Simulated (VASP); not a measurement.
Wanted: the native input for a VASP 6.6.1 run.

```yaml
Task: single point
Functional: r2SCAN
Potentials_or_basis: VASP PAW PBE potentials, release 64 (Zn, S)
Cutoff: 520 eV
k_mesh: 6 × 6 × 4
Occupations: gaussian, width 0.05 eV
Spin: no spin polarisation
Dipole_correction: no
Further_INCAR_settings: ALGO = Normal; EDIFF = 1e-06; NBANDS = 26
```

The system is ZnS.

```xyz
4
Lattice="3.8110 0.0000 0.0000 -1.9055 3.3004 0.0000 0.0000 0.0000 6.2340" Properties=species:S:1:pos:R:3 pbc="T T T"
Zn    0.4375    2.2003    0.0000
Zn    2.3430    1.1001    3.1170
S     0.0000    2.2003    2.4001
S     1.9055    1.1001    5.5171
```

This cell differs from its parent crystal: all Zn atoms moved +0.438 Å, as atom 1 along Cartesian [1 0 0].

The input as run:

POSCAR

```
ZnS
1.0
    3.8109987816      0.0000000000      0.0000000000
   -1.9054993908      3.3004217586      0.0000000000
    0.0000000000      0.0000000000      6.2340000000
Zn S
2 2
Direct
    0.4481326353      0.6666666667      0.0000000000
    0.7814659687      0.3333333333      0.5000000000
    0.3333333333      0.6666666667      0.3850000000
    0.6666666667      0.3333333333      0.8850000000
```

INCAR.step1

```
SYSTEM = ZnS
  PREC = Accurate
  ENCUT = 520
  ISMEAR = 0
  SIGMA = 0.05
  LREAL = .False.
  LASPH = .True.
  NELM = 100
  NBANDS = 26
  GGA = PE
  ALGO = Normal
  EDIFF = 1E-4
  LWAVE = .True.
  LCHARG = .False.
```

INCAR.step2

```
SYSTEM = ZnS
  PREC = Accurate
  ENCUT = 520
  EDIFF = 1E-6
  ISMEAR = 0
  SIGMA = 0.05
  LREAL = .False.
  LASPH = .True.
  NELM = 100
  ALGO = Normal
  ISIF = 2
  LWAVE = .False.
  LCHARG = .False.
  METAGGA = R2SCAN
  LMIXTAU = .True.
  NBANDS = 26
  ISTART = 1
```

KPOINTS

```
regular mesh
0
Gamma
  6 6 4
  0 0 0
```

Potentials or basis: VASP PAW PBE potentials, release 64 (Zn, S).

Run with:

```console
$ cat potpaw_PBE.64/Zn/POTCAR potpaw_PBE.64/S/POTCAR > POTCAR
$ cp INCAR.step1 INCAR
$ mpirun -np 1 vasp_std > vasp.out
$ cp INCAR.step2 INCAR
$ mpirun -np 1 vasp_std > vasp.out
```

Results of the run:

| Property | Result |
| --- | --- |
| Pressure | 8.6 GPa |
| Largest force | 4.964 eV/Å |
| Band gap on the k mesh | 2.77 eV |

Caveat: the cell differs from its parent crystal (all Zn atoms moved +0.438 Å, as atom 1 along Cartesian [1 0 0]); the stress differs along the axes, from 2 to 16 GPa; the PAW data sets were made with another functional, which shifts forces and pressure a little.

Wall time 3.6 min on 1 thread of Intel(R) Xeon(R) Platinum 8375C CPU @ 2.90GHz (Ice Lake) (shared host), peak memory 0.24 GiB.
